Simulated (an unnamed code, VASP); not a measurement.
SiO2: VASP beside the unnamed code

```
Si O
1.0
     2.66729    0.00000    0.00000
    -1.33364    2.30994    0.00000
     0.00000    0.00000   32.00000
Si O
1 2
Cartesian
  0.0000 0.0000 16.0000
  0.0000 1.5400 17.0880
  0.0000 1.5400 14.9120
```

Change from the starting cell: biaxial strain +0.020, atoms relaxed.

Alike in both runs: functional PBE; dispersion D3(BJ); k mesh 12 × 12 × 1; occupations gaussian, width 0.02 eV; no spin polarisation.

The unnamed code relaxed the structure, and its values are those at the end. VASP's run is a single point on that final structure, the one shown.

```csv
,VASP,unnamed code
version,VASP 6.6.1,unnamed code
potentials or method,"VASP PAW PBE potentials, release 64 (Si, O), cutoff 520 eV","scalar-relativistic, plane waves, PAW"
valence electrons in the cell,16,16
```

The unnamed code gave:

```
gap on the k mesh at the Fermi level (eV) : 2.89
least direct gap on the mesh (eV)         : 3.66
rms of the force components (eV/Å)        : 0.000
```

Task: Estimate VASP's values.

Result: gap on the k mesh at the Fermi level (eV): 2.84; least direct gap on the mesh (eV): 3.63; rms of the force components (eV/Å): 0.020.

The unnamed code's warnings: stress scf threshold loose.

Run times:

|  | VASP | unnamed code |
| --- | --- | --- |
| wall time | not given | 13 s |
| run on | 1 core | 1 thread |
| processor | Intel Xeon 8259CL | AMD EPYC 7R43 (Zen 3) |
| launch command | `mpirun -np 1 vasp_std > vasp.out` | `dft run input.yaml --threads 1 --pin off --max-ram 2560MiB --backend cpu --events-out ev --progress --plain --runs-dir out` |

Each time is that of a single run on a shared host, so it is rough. The unnamed code's time covers its whole relaxation, of 3 steps. The unnamed code was a development build.
